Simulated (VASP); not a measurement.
# InP (hm.eA) (Imm2) in VASP: further runs

The runs below take InP (hm.eA) through single point, with PBE.

Everything below comes from runs of VASP 6.6.1. Logs are shortened: lines on timing, memory, paths and dates and some standing lists are left out, and cuts for length are marked.

### 1 The cell of the first run

It takes space group Imm2 (No. 44, orthorhombic). Conventional cell: a = 4.134 Å, b = 4.280 Å, c = 5.846 Å, α = 90.00°, β = 90.00°, γ = 90.00°. Within 3.3 Å of In (site symmetry mm2) lie 4 P at 2.53 to 2.59 Å. P (site symmetry mm2) has 4 In at 2.53 to 2.59 Å within 3.3 Å.

### 2 Single point, PBE

Contents of INCAR:

```
PREC     = Accurate       # precision mode
ENCUT    = 500            # plane-wave cutoff, eV
EDIFF    = 1E-6           # SCF threshold, eV
ISMEAR   = 0              # smearing method
SIGMA    = 0.1            # smearing width, eV
LREAL    = False          # projectors in reciprocal space
LASPH    = True           # aspherical terms in the spheres
NELM     = 120            # most SCF steps
ALGO     = Normal         # electronic algorithm
ISIF     = 2              # what is computed and relaxed
LWAVE    = False          # write WAVECAR
LCHARG   = False          # write CHGCAR
GGA      = PE             # functional
NBANDS   = 26             # bands
GGA_COMPAT= False
```

Contents of KPOINTS:

```
Automatic mesh
0
Gamma
  4 4 4
```

Contents of POSCAR:

```
InP
1.0
    4.1340644896      0.0000000000      0.0000000000
    0.0000000000      5.8464501267      0.0000000000
    0.0000000000      0.0000000000      4.2796555735
In P
2 2
Direct
    0.0000000000      0.0000000000      0.0000000000
    0.5000000000      0.5000000000      0.4999929000
    0.5000000000      0.2500000000      0.0000000000
    1.0000000000      0.7500000000      0.4999929000
```

Potentials or basis: VASP PAW PBE potentials, release 64 (In_d, P).

Started as:

```sh
$ cat potpaw_PBE.64/In_d/POTCAR potpaw_PBE.64/P/POTCAR > POTCAR
$ mpirun -np 1 vasp_std > vasp.out
```

OUTCAR:

```text
PREC = Accurate
   ENCUT = 500
   EDIFF = 1E-6
   ISMEAR = 0
   LREAL = False
   LASPH = True
   NELM = 120
   ISIF = 2
   GGA = PE

 ion  position               nearest neighbor table
   1  0.000  0.000  0.000-   3 2.53   3 2.53   4 2.59   4 2.59
   2  0.500  0.500  0.500-   4 2.53   4 2.53   3 2.59   3 2.59
   3  0.500  0.250  0.000-   1 2.53   1 2.53   2 2.59   2 2.59
   4  0.000  0.750  0.500-   2 2.53   2 2.53   1 2.59   1 2.59

  LATTYP: Found a simple orthorhombic cell.
 ALAT       =     4.1340644896
 B/A-ratio  =     1.0352174196
 C/A-ratio  =     1.4142135764

  Lattice vectors:

 A1 = (  -4.1340644896,   0.0000000000,   0.0000000000)
 A2 = (   0.0000000000,   0.0000000000,   4.2796555735)
 A3 = (   0.0000000000,   5.8464501267,   0.0000000000)

Analysis of symmetry for initial positions (statically):
=====================================================================
 Subroutine PRICEL returns:
 Original cell was already a primitive cell.

 Routine SETGRP: Setting up the symmetry group for a
 simple orthorhombic supercell.

 Subroutine GETGRP returns: Found  4 space group operations
 (whereof  2 operations were pure point group operations)
 out of a pool of  8 trial point group operations.

The static configuration has the point symmetry C_1h.
 The point group associated with its full space group is C_2v.

Analysis of symmetry for dynamics (positions and initial velocities):
=====================================================================
 Subroutine PRICEL returns:
 Original cell was already a primitive cell.

 Routine SETGRP: Setting up the symmetry group for a
 simple orthorhombic supercell.

 Subroutine GETGRP returns: Found  4 space group operations
 (whereof  2 operations were pure point group operations)
 out of a pool of  8 trial point group operations.

The dynamic configuration has the point symmetry C_1h.
 The point group associated with its full space group is C_2v.

 Subroutine INISYM returns: Found  4 space group operations
 (whereof  2 operations are pure point group operations),
 and found     1 'primitive' translations

----------------------------------------------------------------------------------------

                                     Primitive cell

  volume of cell :     103.4376

  direct lattice vectors                    reciprocal lattice vectors
     4.134064490  0.000000000  0.000000000     0.241892695  0.000000000  0.000000000
     0.000000000  5.846450127  0.000000000     0.000000000  0.171043963  0.000000000
     0.000000000  0.000000000  4.279655574     0.000000000  0.000000000  0.233663664

[... 89 lines left out ...]
   EDIFFG = 0.1E-04   stopping-criterion for IOM
   NSW    =      0    number of steps for IOM
   IBRION =     -1    ionic relax: 0-MD 1-quasi-New 2-CG
   NFREE  =      0    steps in history (QN), initial steepest desc. (CG)
   ISIF   =      2    stress and relaxation
   ISYM   =      2    0-nonsym 1-usesym 2-fastsym
   POTIM  = 0.5000    time-step for ionic-motion
   TEBEG  =    0.0;   TEEND  =   0.0 temperature during run
   PSTRESS=    0.0 pullay stress
   NELECT =      36.0000    total number of electrons
   NUPDOWN=      -1.0000    fix difference up-down
   EMIN   =  10.00;   EMAX   =-10.00  energy-range for DOS
   EFERMI =   0.00;   METHOD = LEGACY
   ISMEAR =     0;   SIGMA  =   0.10  broadening in eV -4-tet -1-fermi 0-gaus
   EFERMI_NEDOS =   21; number of points for ismear=-14 and -15
   IALGO  =     38    algorithm
   IMIX   =      4    mixing-type and parameters
     AMIX     =   0.40;   BMIX     =  1.00
     AMIX_MAG =   1.60;   BMIX_MAG =  1.00
  volume/ion in A,a.u.               =      25.86       174.51
  Fermi-wavevector in a.u.,A,eV,Ry     =   1.151550  2.176114 18.042250  1.326068
  Thomas-Fermi vector in A             =   2.288207
   LORBIT       =      0    0 simple, 1 ext, 2 COOP (PROOUT), +10 PAW based schemes
   GGA     = PE    functional components
   LHFCALC =     F    Hartree Fock is set to
   AEXX    =    0.0000 exact exchange contribution
   IVDW    =     0    specifies the selected vdW correction
   LEPSILON=     F    determine dielectric tensor
   LRPA    =     F    only Hartree local field effects (RPA)
 non-spin polarized calculation
 Gauss-broadening in eV      SIGMA  =   0.10
  energy-cutoff  :      500.00
  volume of cell :      103.44
 maximum number of plane-waves:      2652
   NGX = 15   NGY = 21   NGZ = 15

 number of electron      35.9999989 magnetization

 Free energy of the ion-electron system (eV)
  ---------------------------------------------------
  ext. energy  EPLUGINS =         0.00000000
  ---------------------------------------------------
  free energy    TOTEN  =       -16.70588945 eV

  energy without entropy =      -16.70588677  energy(sigma->0) =      -16.70588811

 E-fermi :   5.2050     XC(G=0):  -9.1573

 val. band max:        4.9431513726   @ k =   0.0000   0.0000   0.0000
 cond. band min:       5.4600516039   @ k =   0.0000   0.0000   0.0000
 fundamental gap:      0.5169002314
 Fermi energy:         5.2049607843

 k-point     1 :       0.0000    0.0000    0.0000
  band No.  band energies     occupation
      1      -9.4094      2.00000
      2      -9.2536      2.00000
      3      -9.2374      2.00000
      4      -9.2371      2.00000
      5      -9.1617      2.00000
      6      -9.1560      2.00000
[... 685 lines left out ...]
     25      12.6015      0.00000
     26      12.6015      0.00000

 [... further k-points ...]

------------------------ aborting loop because EDIFF is reached ----------------------------------------

  FORCE on cell =-STRESS in cart. coord.  units (eV):
  Direction    XX          YY          ZZ          XY          YZ          ZX
  --------------------------------------------------------------------------------------
  -------------------------------------------------------------------------------------
  Total        2.4070127      1.0266275     -0.5398538      0.0000000      0.0000000      0.0000000
  in kB       37.2829826     15.9017584     -8.3619665      0.0000000      0.0000000      0.0000000
  external PRESSURE =      14.9409248 kB  Pullay stress =       0.0000000 kB

 VOLUME and BASIS-vectors are now :
 -----------------------------------------------------------------------------
  energy-cutoff  :      500.00
  volume of cell :      103.44
      direct lattice vectors                 reciprocal lattice vectors
     4.134064490  0.000000000  0.000000000     0.241892695  0.000000000  0.000000000
     0.000000000  5.846450127  0.000000000     0.000000000  0.171043963  0.000000000
     0.000000000  0.000000000  4.279655574     0.000000000  0.000000000  0.233663664

 POSITION                                       TOTAL-FORCE (eV/Angst)
 -----------------------------------------------------------------------------------
      0.00000      0.00000      0.00000         0.000000     -0.262660     -0.000187
      2.06703      2.92323      2.13980         0.000000     -0.262660      0.000187
      2.06703      1.46161      0.00000         0.000000      0.262660     -0.000227
      0.00000      4.38484      2.13980         0.000000      0.262660      0.000227
 -----------------------------------------------------------------------------------
    total drift:                                0.000000     -0.000180     -0.000000

  FREE ENERGIE OF THE ION-ELECTRON SYSTEM (eV)
  ---------------------------------------------------
  free  energy   TOTEN  =       -16.7058894482 eV

  energy  without entropy=      -16.7058867650  energy(sigma->0) =      -16.70588811
```

Wall time 2 min (1 thread of AMD EPYC 7R13, shared host); peak memory 0.2 GiB.

What came out:

* Free energy: -16.7059 eV
* Pressure: 1.5 GPa
* Largest force: 0.263 eV/Å
* Band gap on the k mesh: 0.52 eV

Forces on the atoms (eV/Å):
```
In   0.000 -0.263  0.000
In   0.000 -0.263  0.000
P    0.000  0.263  0.000
P    0.000  0.263  0.000
```

Stress tensor (GPa, compression positive):
```
 3.73  0.00  0.00
 0.00  1.59  0.00
 0.00  0.00 -0.84
```

Caveat: spin-orbit coupling is left out, which moves the levels of the heavy elements.

### 3 Single point, PBE

This run uses another cell than the first one, of 25.81 Å³/atom, 0.998 times its volume.

Contents of INCAR:

```
ALGO = Normal
EDIFF = 1E-6
ENCUT = 500
GGA = PE
GGA_COMPAT = F
ISIF = 2
ISMEAR = 0
LASPH = T
LCHARG = F
LREAL = F
LWAVE = F
NBANDS = 26
NELM = 120
PREC = Accurate
SIGMA = 0.02
```

Contents of KPOINTS:

```
k-points
0
Gamma
  8 6 8
```

Contents of POSCAR:

```
InP
1.0
    4.1340644896      0.0000000000      0.0000000000
    0.0000000000      5.8464501267      0.0000000000
    0.0000000000      0.0000000000      4.2709898538
In P
2 2
Direct
    0.0000000000     -0.0028286073      0.0000000000
    0.5000000000      0.4971713927      0.5000000000
    0.5000000000      0.2528286073      0.0000000000
    1.0000000000      0.7528286073      0.5000000000
```

Potentials or basis: VASP PAW PBE potentials, release 64 (In_d, P).

Started as:

```sh
$ cat potpaw_PBE.64/In_d/POTCAR potpaw_PBE.64/P/POTCAR > POTCAR
$ mpirun -np 1 vasp_std > vasp.out
```

OUTCAR:

```text
EDIFF = 1E-6
   ENCUT = 500
   GGA = PE
   ISIF = 2
   ISMEAR = 0
   LASPH = T
   LREAL = F
   NELM = 120
   PREC = Accurate

 ion  position               nearest neighbor table
   1  0.000  0.997  0.000-   3 2.55   3 2.55   4 2.57   4 2.57
   2  0.500  0.497  0.500-   4 2.55   4 2.55   3 2.57   3 2.57
   3  0.500  0.253  0.000-   1 2.55   1 2.55   2 2.57   2 2.57
   4  0.000  0.753  0.500-   2 2.55   2 2.55   1 2.57   1 2.57

  LATTYP: Found a simple orthorhombic cell.
 ALAT       =     4.1340644896
 B/A-ratio  =     1.0331212453
 C/A-ratio  =     1.4142135764

  Lattice vectors:

 A1 = (  -4.1340644896,   0.0000000000,   0.0000000000)
 A2 = (   0.0000000000,   0.0000000000,   4.2709898538)
 A3 = (   0.0000000000,   5.8464501267,   0.0000000000)

Analysis of symmetry for initial positions (statically):
=====================================================================
 Subroutine PRICEL returns following result:
[... 191 lines left out ...]
  free energy    TOTEN  =       -16.78670313 eV

  energy without entropy =      -16.78670313  energy(sigma->0) =      -16.78670313

 E-fermi :   5.1276     XC(G=0):  -9.1739

 val. band max:        4.9954301339   @ k =   0.0000   0.0000   0.0000
 cond. band min:       5.4756335381   @ k =   0.0000   0.0000   0.0000
 fundamental gap:      0.4802034043
 Fermi energy:         5.1275931243

 k-point     1 :       0.0000    0.0000    0.0000
  band No.  band energies     occupation
      1      -9.3904      2.00000
      2      -9.2236      2.00000
      3      -9.2212      2.00000
      4      -9.2160      2.00000
      5      -9.1311      2.00000
      6      -9.1309      2.00000
[... 685 lines left out ...]
     25      10.9925      0.00000
     26      12.5780      0.00000

 [... further k-points ...]

------------------------ aborting loop because EDIFF is reached ----------------------------------------

  FORCE on cell =-STRESS in cart. coord.  units (eV):
  Direction    XX          YY          ZZ          XY          YZ          ZX
  --------------------------------------------------------------------------------------
  -------------------------------------------------------------------------------------
  Total        1.7031739      1.2081193     -0.0526343      0.0000000      0.0000000      0.0000000
  in kB       26.4345266     18.7509116     -0.8169233      0.0000000      0.0000000      0.0000000
  external PRESSURE =      14.7895050 kB  Pullay stress =       0.0000000 kB

 VOLUME and BASIS-vectors are now :
 -----------------------------------------------------------------------------
  energy-cutoff  :      500.00
  volume of cell :      103.23
      direct lattice vectors                 reciprocal lattice vectors
     4.134064490  0.000000000  0.000000000     0.241892695  0.000000000  0.000000000
     0.000000000  5.846450127  0.000000000     0.000000000  0.171043963  0.000000000
     0.000000000  0.000000000  4.270989854     0.000000000  0.000000000  0.234137761

 POSITION                                       TOTAL-FORCE (eV/Angst)
 -----------------------------------------------------------------------------------
      0.00000      5.82991      0.00000         0.000000      0.000963      0.000000
      2.06703      2.90669      2.13549         0.000000      0.000963      0.000000
      2.06703      1.47815      0.00000        -0.000000     -0.000963      0.000000
      0.00000      4.40137      2.13549        -0.000000     -0.000963      0.000000
 -----------------------------------------------------------------------------------
    total drift:                                0.000000     -0.001350     -0.000004

  FREE ENERGIE OF THE ION-ELECTRON SYSTEM (eV)
  ---------------------------------------------------
  free  energy   TOTEN  =       -16.7867031344 eV

  energy  without entropy=      -16.7867031344  energy(sigma->0) =      -16.78670313
```

Run time: 7 min. Hardware: 1 thread of AMD EPYC 7R13, shared host; peak memory 0.31 GiB.

What came out:

```yaml
Free_energy: -16.7867 eV
Pressure: 1.5 GPa
Band_gap_on_the_k_mesh: 0.48 eV
```

Stress tensor (GPa, compression positive):
```
 2.64  0.00  0.00
 0.00  1.88  0.00
 0.00  0.00 -0.08
```

Caveat: spin-orbit coupling is left out, which moves the levels of the heavy elements. PBE gaps usually lie below the measured ones, often by a third to a half.

### 4 Single point, PBE

This run uses another cell than the first one, of 25.81 Å³/atom, 0.998 times its volume.

Contents of INCAR:

```
SYSTEM = InP
  PREC = Accurate
  ENCUT = 500
  EDIFF = 1E-6
  ISMEAR = 0
  SIGMA = 0.02
  LREAL = .False.
  LASPH = .True.
  NELM = 120
  ALGO = Normal
  ISIF = 2
  LWAVE = .False.
  LCHARG = .False.
  GGA = PE
  NBANDS = 26
  GGA_COMPAT = .False.
```

Contents of KPOINTS:

```
Automatic mesh
0
Gamma
  8 6 8
  0 0 0
```

POSCAR is that of step 3.

Started as:

```sh
$ cat potpaw_PBE.64/In_d/POTCAR potpaw_PBE.64/P/POTCAR > POTCAR
$ mpirun -np 1 vasp_std > vasp.out
```

Run time: 7.3 min. Hardware: 1 thread of AMD EPYC 7R13, shared host; peak memory 0.31 GiB.

Results (log left out):

| Property | Result |
| --- | --- |
| Free energy | -16.7867 eV |
| Pressure | 1.5 GPa |
| Band gap on the k mesh | 0.48 eV |

Stress tensor (GPa, compression positive):
```
 2.64  0.00  0.00
 0.00  1.88  0.00
 0.00  0.00 -0.08
```

Levels at points of the mesh, in eV from the valence-band top:
```tsv
k point	band 15	band 16	band 17	band 18	band 19	band 20	band 21	band 22
(0.00, 0.00, 0.00)	-2.20	-0.20	-0.04	0.00	0.48	1.55	2.22	3.87
(0.50, 0.00, 0.00)	-2.73	-2.73	-1.23	-1.23	2.61	2.61	4.91	4.91
(0.00, 0.50, 0.00)	-1.62	-1.62	-1.33	-1.33	2.30	2.30	3.05	3.05
(0.50, 0.50, 0.00)	-1.17	-1.17	-0.97	-0.97	1.21	1.21	4.58	4.58
(0.00, 0.00, 0.50)	-2.78	-2.78	-1.00	-1.00	3.01	3.01	4.96	4.96
(0.50, 0.00, 0.50)	-2.29	-2.29	-2.28	-2.28	1.75	1.75	2.24	2.24
(0.00, 0.50, 0.50)	-0.95	-0.95	-0.94	-0.94	1.50	1.50	4.78	4.78
(0.50, 0.50, 0.50)	-2.92	-2.92	-2.88	-2.88	4.27	4.27	4.27	4.27
```

Caveat: spin-orbit coupling is left out, which moves the levels of the heavy elements. PBE gaps usually lie below the measured ones, often by a third to a half.

(Continued in part 2 of 2.)
